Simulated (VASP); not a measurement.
# RaTe (Fm-3m) in VASP: further runs

RaTe is run at these levels: PBEsol; tasks: single point.

All numbers are computed with VASP 6.6.1; they aren't measurements. Logs are shortened: lines on timing, memory, paths and dates and some standing lists are left out, and cuts for length are marked.

### Step 1. The cell of the first run

The structure is cubic, space group Fm-3m (No. 225). The conventional cell has a = 7.543 Å, b = 7.543 Å, c = 7.543 Å, α = 90.00°, β = 90.00°, γ = 90.00°. Within 5.0 Å of Ra (site symmetry m-3m) lie 6 Te at 3.77 Å. Te (site symmetry m-3m) has 6 Ra at 3.77 Å within 5.0 Å.

### Step 2. Single point, PBEsol

INCAR

```
PREC     = Accurate       # precision mode
ENCUT    = 520            # plane-wave cutoff, eV
EDIFF    = 1E-6           # SCF threshold, eV
ISMEAR   = 0              # smearing method
SIGMA    = 0.05           # smearing width, eV
LREAL    = F              # projectors in reciprocal space
LASPH    = T              # aspherical terms in the spheres
NELM     = 80             # most SCF steps
ALGO     = Normal         # electronic algorithm
ISIF     = 2              # what is computed and relaxed
LWAVE    = F              # write WAVECAR
LCHARG   = F              # write CHGCAR
GGA      = PS             # functional
NBANDS   = 15             # bands
```

KPOINTS

```
regular mesh
0
Gamma
  8 8 8
```

POSCAR

```
RaTe
1.0
    0.0000000000      3.7716823914      3.7716823914
    3.7716823914      0.0000000000      3.7716823914
    3.7716823914      3.7716823914      0.0000000000
Ra Te
1 1
Direct
    0.5000000000      0.5000000000      0.5000000000
    0.0000000000      0.0000000000      0.0000000000
```

Potentials or basis: VASP PAW PBE potentials, release 64 (Ra_sv, Te).

Launch:

```console
cat potpaw_PBE.64/Ra_sv/POTCAR potpaw_PBE.64/Te/POTCAR > POTCAR
mpirun -np 1 vasp_std > vasp.out
```

OUTCAR:

```text
PREC = Accurate
   ENCUT = 520
   EDIFF = 1E-6
   ISMEAR = 0
   LREAL = F
   LASPH = T
   NELM = 80
   ISIF = 2
   GGA = PS

 ion  position               nearest neighbor table
   1  0.500  0.500  0.500-
   2  0.000  0.000  0.000-

  LATTYP: Found a face centered cubic cell.
 ALAT       =     7.5433647828

  Lattice vectors:

 A1 = (   0.0000000000,   3.7716823914,   3.7716823914)
 A2 = (   3.7716823914,   0.0000000000,   3.7716823914)
 A3 = (   3.7716823914,   3.7716823914,   0.0000000000)

Analysis of symmetry for initial positions (statically):
=====================================================================
 Subroutine PRICEL returns:
 Original cell was already a primitive cell.

 Routine SETGRP: Setting up the symmetry group for a
 face centered cubic supercell.

 Subroutine GETGRP returns: Found 48 space group operations
 (whereof 48 operations were pure point group operations)
 out of a pool of 48 trial point group operations.

The static configuration has the point symmetry O_h .

Analysis of symmetry for dynamics (positions and initial velocities):
=====================================================================
 Subroutine PRICEL returns:
 Original cell was already a primitive cell.

 Routine SETGRP: Setting up the symmetry group for a
 face centered cubic supercell.

 Subroutine GETGRP returns: Found 48 space group operations
 (whereof 48 operations were pure point group operations)
 out of a pool of 48 trial point group operations.

The dynamic configuration has the point symmetry O_h .

 Subroutine INISYM returns: Found 48 space group operations
 (whereof 48 operations are pure point group operations),
 and found     1 'primitive' translations

----------------------------------------------------------------------------------------

                                     Primitive cell

  volume of cell :     107.3088

  direct lattice vectors                    reciprocal lattice vectors
     0.000000000  3.771682391  3.771682391    -0.132566836  0.132566836  0.132566836
     3.771682391  0.000000000  3.771682391     0.132566836 -0.132566836  0.132566836
     3.771682391  3.771682391  0.000000000     0.132566836  0.132566836 -0.132566836

  length of vectors
     5.333964391  5.333964391  5.333964391     0.229612495  0.229612495  0.229612495

  position of ions in fractional coordinates (direct lattice)
     0.500000000  0.500000000  0.500000000
     0.000000000  0.000000000  0.000000000

  ion indices of the primitive-cell ions
   primitive index   ion index
                 1           1
                 2           2

----------------------------------------------------------------------------------------

 KPOINTS: regular mesh

Automatic generation of k-mesh.
 Grid dimensions read from file:
 generate k-points for:    8    8    8

 Generating k-lattice:

  Cartesian coordinates                     Fractional coordinates (reciprocal lattice)
    -0.016570854  0.016570854  0.016570854     0.125000000  0.000000000  0.000000000
     0.016570854 -0.016570854  0.016570854     0.000000000  0.125000000  0.000000000
     0.016570854  0.016570854 -0.016570854     0.000000000  0.000000000  0.125000000

  Length of vectors
     0.028701562  0.028701562  0.028701562

  Shift w.r.t. Gamma in fractional coordinates (k-lattice)
     0.000000000  0.000000000  0.000000000

 Subroutine IBZKPT returns following result:
 ===========================================

 Found     29 irreducible k-points:

 Following reciprocal coordinates:
            Coordinates               Weight
  0.000000  0.000000  0.000000      1.000000
  0.125000  0.000000  0.000000      8.000000
  0.250000  0.000000  0.000000      8.000000
  0.375000  0.000000  0.000000      8.000000
  0.500000  0.000000  0.000000      4.000000
  0.125000  0.125000  0.000000      6.000000
[... 16 lines left out ...]
  0.500000  0.250000  0.125000     48.000000
 -0.375000  0.250000  0.125000     24.000000
 [... further k-points ...]
   k-points           NKPTS =     29   k-points in BZ     NKDIM =     29   number of bands    NBANDS=     15
   number of dos      NEDOS =    301   number of ions     NIONS =      2
   total plane-waves  NPLWV =  64000
   dimension x,y,z NGX =    40 NGY =   40 NGZ =   40
   dimension x,y,z NGXF=    80 NGYF=   80 NGZF=   80
   ions per type =               1   1
   NGX,Y,Z   is equivalent  to a cutoff of  12.47, 12.47, 12.47 a.u.
   NGXF,Y,Z  is equivalent  to a cutoff of  24.93, 24.93, 24.93 a.u.
 SYSTEM =  unknown system
   PREC   = accura    normal or accurate (medium, high low for compatibility)
   ISTART =      0    job   : 0-new  1-cont  2-samecut
   ICHARG =      2    charge: 1-file 2-atom 10-const
   ISPIN  =      1    spin polarized calculation?
   LNONCOLLINEAR =      F non collinear calculations
   LSORBIT =      F    spin-orbit coupling
   LASPH  =      T    aspherical Exc in radial PAW
   ENCUT  =  520.0 eV  38.22 Ry    6.18 a.u.   9.92  9.92  9.92*2*pi/ulx,y,z
   NELM   =     80;   NELMIN=  2; NELMDL= -5     # of ELM steps
   EDIFF  = 0.1E-05   stopping-criterion for ELM
   LREAL  =      F    real-space projection
   EDIFFG = 0.1E-04   stopping-criterion for IOM
   NSW    =      0    number of steps for IOM
   IBRION =     -1    ionic relax: 0-MD 1-quasi-New 2-CG
   NFREE  =      0    steps in history (QN), initial steepest desc. (CG)
   ISIF   =      2    stress and relaxation
   ISYM   =      2    0-nonsym 1-usesym 2-fastsym
   POTIM  = 0.5000    time-step for ionic-motion
   TEBEG  =    0.0;   TEEND  =   0.0 temperature during run
   PSTRESS=    0.0 pullay stress
   NELECT =      16.0000    total number of electrons
   NUPDOWN=      -1.0000    fix difference up-down
   EMIN   =  10.00;   EMAX   =-10.00  energy-range for DOS
[... 5 lines left out ...]
     AMIX     =   0.40;   BMIX     =  1.00
     AMIX_MAG =   1.60;   BMIX_MAG =  1.00
  volume/ion in A,a.u.               =      53.65       362.08
  Fermi-wavevector in a.u.,A,eV,Ry     =   0.868100  1.640471 10.253316  0.753597
  Thomas-Fermi vector in A             =   1.986730
   LORBIT       =      0    0 simple, 1 ext, 2 COOP (PROOUT), +10 PAW based schemes
   GGA     = PS    functional components
   LHFCALC =     F    Hartree Fock is set to
   AEXX    =    0.0000 exact exchange contribution
   IVDW    =     0    specifies the selected vdW correction
   LEPSILON=     F    determine dielectric tensor
   LRPA    =     F    only Hartree local field effects (RPA)
 non-spin polarized calculation
 Gauss-broadening in eV      SIGMA  =   0.05
  energy-cutoff  :      520.00
  volume of cell :      107.31
 maximum number of plane-waves:      2909
   NGX = 19   NGY = 19   NGZ = 19

 number of electron      16.0000001 magnetization

 Free energy of the ion-electron system (eV)
  ---------------------------------------------------
  ext. energy  EPLUGINS =         0.00000000
  ---------------------------------------------------
  free energy    TOTEN  =        -8.21391620 eV

  energy without entropy =       -8.21391620  energy(sigma->0) =       -8.21391620

 E-fermi :   2.0392     XC(G=0):  -7.8211

 val. band max:        1.7237666615   @ k =   0.0000   0.0000   0.0000
 cond. band min:       3.5331759241   @ k =   0.0000   0.0000   0.0000
 fundamental gap:      1.8094092626
 Fermi energy:         2.0392380562

 k-point     1 :       0.0000    0.0000    0.0000
  band No.  band energies     occupation
      1     -27.5097      2.00000
      2      -9.1316      2.00000
      3      -9.1316      2.00000
      4      -9.1316      2.00000
      5      -7.4152      2.00000
      6       1.7238      2.00000
      7       1.7238      2.00000
      8       1.7238      2.00000
      9       3.5332      0.00000
     10       4.9886      0.00000
     11       4.9886      0.00000
     12       4.9886      0.00000
     13       5.6296      0.00000
     14       5.6296      0.00000
     15       7.7040      0.00000

 k-point     2 :       0.1250    0.0000    0.0000
  band No.  band energies     occupation
      1     -27.5092      2.00000
      2      -9.1945      2.00000
      3      -9.1332      2.00000
      4      -9.1332      2.00000
      5      -7.3262      2.00000
      6       1.2692      2.00000
      7       1.5859      2.00000
      8       1.5859      2.00000
      9       4.0897      0.00000
     10       5.0299      0.00000
     11       5.1516      0.00000
     12       5.1516      0.00000
     13       5.9487      0.00000
     14       5.9487      0.00000
     15       8.1290      0.00000

 k-point     3 :       0.2500    0.0000    0.0000
  band No.  band energies     occupation
      1     -27.5080      2.00000
      2      -9.3270      2.00000
      3      -9.1371      2.00000
      4      -9.1371      2.00000
      5      -7.1288      2.00000
      6       0.5845      2.00000
      7       1.3061      2.00000
      8       1.3061      2.00000
      9       4.7548      0.00000
     10       5.6049      0.00000
     11       5.6049      0.00000
     12       5.6219      0.00000
     13       6.7754      0.00000
     14       6.7754      0.00000
     15       8.9855      0.00000
[... 343 lines left out ...]
 k-point    23 :       0.5000    0.2500    0.1250
  band No.  band energies     occupation
      1     -27.5063      2.00000
      2      -9.3840      2.00000
      3      -9.1901      2.00000
      4      -9.1556      2.00000
      5      -7.0231      2.00000
      6       0.3201      2.00000
      7       1.0566      2.00000
      8       1.2228      2.00000
      9       4.9166      0.00000
     10       5.8723      0.00000
     11       6.5416      0.00000
     12       6.6852      0.00000
     13       7.2643      0.00000
     14       7.9733      0.00000
     15       8.8291      0.00000

 k-point    24 :      -0.3750    0.2500    0.1250
  band No.  band energies     occupation
      1     -27.5059      2.00000
      2      -9.4038      2.00000
      3      -9.1925      2.00000
      4      -9.1630      2.00000
      5      -6.9928      2.00000
      6       0.2848      2.00000
      7       1.0516      2.00000
      8       1.0708      2.00000
      9       5.4100      0.00000
     10       5.6882      0.00000
     11       6.9375      0.00000
     12       6.9662      0.00000
     13       7.1046      0.00000
     14       8.3331      0.00000
     15       8.6572      0.00000

 [... further k-points ...]

------------------------ aborting loop because EDIFF is reached ----------------------------------------

  FORCE on cell =-STRESS in cart. coord.  units (eV):
  Direction    XX          YY          ZZ          XY          YZ          ZX
  --------------------------------------------------------------------------------------
  -------------------------------------------------------------------------------------
  Total       -2.3037365     -2.3037365     -2.3037365      0.0000000      0.0000000      0.0000000
  in kB      -34.3960083    -34.3960083    -34.3960083      0.0000000      0.0000000      0.0000000
  external PRESSURE =     -34.3960083 kB  Pullay stress =       0.0000000 kB

 VOLUME and BASIS-vectors are now :
 -----------------------------------------------------------------------------
  energy-cutoff  :      520.00
  volume of cell :      107.31
      direct lattice vectors                 reciprocal lattice vectors
     0.000000000  3.771682391  3.771682391    -0.132566836  0.132566836  0.132566836
     3.771682391  0.000000000  3.771682391     0.132566836 -0.132566836  0.132566836
     3.771682391  3.771682391  0.000000000     0.132566836  0.132566836 -0.132566836

 POSITION                                       TOTAL-FORCE (eV/Angst)
 -----------------------------------------------------------------------------------
      3.77168      3.77168      3.77168         0.000000      0.000000      0.000000
      0.00000      0.00000      0.00000         0.000000      0.000000     -0.000000
 -----------------------------------------------------------------------------------
    total drift:                                0.000000     -0.000000      0.000000

  FREE ENERGIE OF THE ION-ELECTRON SYSTEM (eV)
  ---------------------------------------------------
  free  energy   TOTEN  =        -8.2139162025 eV

  energy  without entropy=       -8.2139162025  energy(sigma->0) =       -8.21391620
```

Wall time 42 s (1 thread of Intel Xeon Platinum 8259CL at 2.50GHz (Skylake/Cascade Lake), shared host); peak memory 0.28 GiB.

Results:

- Free energy: -8.2139 eV
- Pressure: -3.4 GPa
- Band gap on the k mesh: 1.81 eV

Levels at points of the mesh, in eV from the valence-band top:
```
           k point  band 6  band 7  band 8  band 9  band 10  band 11
(0.00, 0.00, 0.00)    0.00    0.00    0.00    1.81     3.26     3.26
(0.50, 0.00, 0.00)   -1.80   -0.73   -0.73    3.89     4.68     5.11
(0.50, 0.50, 0.00)   -0.76   -0.25   -0.25    1.96     3.49     4.77
```

Caveat: the cell stands under tension; the PAW data sets were made with another functional, which shifts forces and pressure a little; spin-orbit coupling is left out, which moves the levels of the heavy elements. A k mesh can miss the band edges.

(Continued in part 2 of 2.)
